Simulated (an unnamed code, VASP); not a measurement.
## One calculation of PbO2, two programs

```
Pb O
1.0
     3.22666    0.00000    0.00000
    -1.61333    2.79437    0.00000
     0.00000    0.00000   29.16054
Pb O
1 2
Direct
  0.33333 0.66667 0.30864
  0.66667 0.33333 0.35214
  0.66667 0.33333 0.26513
```

Alike in both runs: task single point; functional PBE; k mesh 12 × 12 × 1; occupations fermi-dirac, width 0.02 eV; no spin polarisation.

|  | VASP | unnamed code |
| --- | --- | --- |
| version | VASP 6.6.1 | unnamed code |
| potentials or method | VASP PAW PBE potentials, release 64 (Pb_d, O) | plane waves, PAW |
| plane-wave cutoff (eV) | 520 | 420 |
| valence electrons in the cell | 26 | 26 |

```csv
,VASP,unnamed code,unnamed code less VASP
rms of the force components (eV/Å),0.243,0.224,-0.0190
```

Atom by atom the forces differ by 0.019 eV/Å (rms over components).

Spin-orbit coupling is off throughout.

Cost of the runs:

- unnamed code: 2.4 s of wall time on 4 threads of an Intel Xeon 6975P-C (Granite Rapids), started by `dft run input.yaml --threads 4 --pin off --max-ram 5529MiB --backend cpu --events-out ev --progress --plain --runs-dir out`.

Each time is that of a single run on a shared host, so it is rough. A time includes anything else that the run computed. The unnamed code was a development build. These times show the scale of the cost.
